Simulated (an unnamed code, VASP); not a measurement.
# One calculation of C, two programs

INCAR

```
SYSTEM = C
PREC = Accurate ; ENCUT = 520
EDIFF = 1E-6 ; ISMEAR = 1
SIGMA = 0.2 ; LREAL = .FALSE.
LASPH = .TRUE. ; NELM = 100
ALGO = Normal ; ISIF = 2
LWAVE = .FALSE. ; LCHARG = .TRUE.
GGA = PE ; LELF = .TRUE.
LVHAR = .TRUE. ; NBANDS = 16
```

File KPOINTS:

```
regular mesh
0
G
  18 18 6
  0 0 0
```

File POSCAR:

```
C
1.0
    1.2280479700     -2.1270618200      0.0000000000
    1.2280479700      2.1270618200      0.0000000000
    0.0000000000      0.0000000000      7.1732677600
C
4
Direct
    0.0833794600      0.9166205400      0.7531376000
    0.5833794600      0.4166205400      0.2468624000
    0.9166205400      0.0833794600      0.2468624000
    0.4166205400      0.5833794600      0.7531376000
```

Input for the unnamed code:

```yaml
crystal:
  lattice:
    - [1.22804797, -2.12706182, 0.0]
    - [1.22804797, 2.12706182, 0.0]
    - [0.0, 0.0, 7.17326776]
  atoms:
    - { symbol: C, position: [0.08337946, 0.91662054, 0.7531376] }
    - { symbol: C, position: [0.58337946, 0.41662054, 0.2468624] }
    - { symbol: C, position: [0.91662054, 0.08337946, 0.2468624] }
    - { symbol: C, position: [0.41662054, 0.58337946, 0.7531376] }
basis:
  ecutwfc: 420
kpoints:
  mp_grid: { grid: [18, 18, 6] }
hamiltonian:
  xc: pbe
scf:
  occupations: { method: methfessel_paxton, width: 0.2 }
output:
  forces: true
  stress: true
  eigenvalues: true
```

Alike in both runs: task single point; functional PBE; k mesh 18 × 18 × 6; occupations methfessel-paxton of order 1, width 0.2 eV; no spin polarisation.

|  | VASP | unnamed code |
| --- | --- | --- |
| version | VASP 6.6.1 | unnamed code |
| potentials or method | VASP PAW PBE potentials, release 64 (C) | scalar-relativistic, plane waves, PAW |
| plane-wave cutoff (eV) | 520 | 420 |
| valence electrons in the cell | 16 | 16 |

|  | VASP | unnamed code | unnamed code less VASP |
| --- | --- | --- | --- |
| gap on the k mesh at the Fermi level (eV) | 0.02 | 0.02 | 0.000 |
| least direct gap on the mesh (eV) | 0.02 | 0.02 | 0.000 |
| pressure (GPa) | 4.2 | 3.7 | -0.41 |
| traceless stress, the component that is largest in VASP (GPa) | -2.58 | -2.06 | +0.519 |
| rms of the force components (eV/Å) | 0.015 | 0.015 | 0.0000 |

Atom by atom the forces differ by 0.000 eV/Å (rms over components).

Time and hardware:

- unnamed code: 8.9 s of wall time on 1 thread of an Arm Neoverse V1, started by `dft run input.yaml --threads 1 --pin off --max-ram 2560MiB --backend cpu --events-out ev --progress --plain --runs-dir out`.

Each time is that of a single run on a host shared with other jobs, which can slow it. A time includes anything else that the run computed. The unnamed code was a development build.
